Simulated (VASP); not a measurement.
Set up this calculation in VASP 6.6.1, as the native input.

```
Task                   : single point
Functional             : PBEsol
Potentials or basis    : VASP PAW PBE potentials, release 64 (Be)
Cutoff                 : 520 eV
k mesh                 : 24 × 24 × 12
Occupations            : fermi-dirac, width 0.1 eV
Spin                   : no spin polarisation
Dipole correction      : no
Further INCAR settings : ALGO = Normal; EDIFF = 1e-07; NBANDS = 9
```

The structure of Be lies in POSCAR:

```
Be
1.0
    2.0661775009      0.0000000000      0.0000000000
   -1.0330887505      1.7893622045      0.0000000000
    0.0000000000      0.0000000000      3.2878709321
Be
2
Direct
    0.3333333333      0.6666666667      0.2500000000
    0.6666666667      0.3333333333      0.7500000000
```

The input as run:

INCAR

```
PREC     = Accurate       # precision mode
ENCUT    = 520            # plane-wave cutoff, eV
EDIFF    = 1E-7           # SCF threshold, eV
ISMEAR   = -1             # smearing method
SIGMA    = 0.1            # smearing width, eV
LREAL    = F              # projectors in reciprocal space
LASPH    = T              # aspherical terms in the spheres
NELM     = 60             # most SCF steps
ALGO     = Normal         # electronic algorithm
ISIF     = 2              # what is computed and relaxed
LWAVE    = F              # write WAVECAR
LCHARG   = T              # write CHGCAR
GGA      = PS             # functional
LELF     = T              # ELF
LVHAR    = T            
NBANDS   = 9              # bands
```

KPOINTS

```
regular mesh
0
Gamma
  24 24 12
```

Potentials or basis: VASP PAW PBE potentials, release 64 (Be).

Command:

```sh
$ cat potpaw_PBE.64/Be/POTCAR > POTCAR
$ mpirun -np 1 vasp_std > vasp.out
```

Results of the run:

The pressure is 48.6 GPa. The band gap on the k mesh is zero (bands 2 and 3 overlap by 2.36 eV).

Caveat: the cell stands under pressure; the PAW data sets were made with another functional, which shifts forces and pressure a little.

It took 9.2 s on 1 thread of Intel Xeon 8481C, on a shared host, peak memory 0.15 GiB.
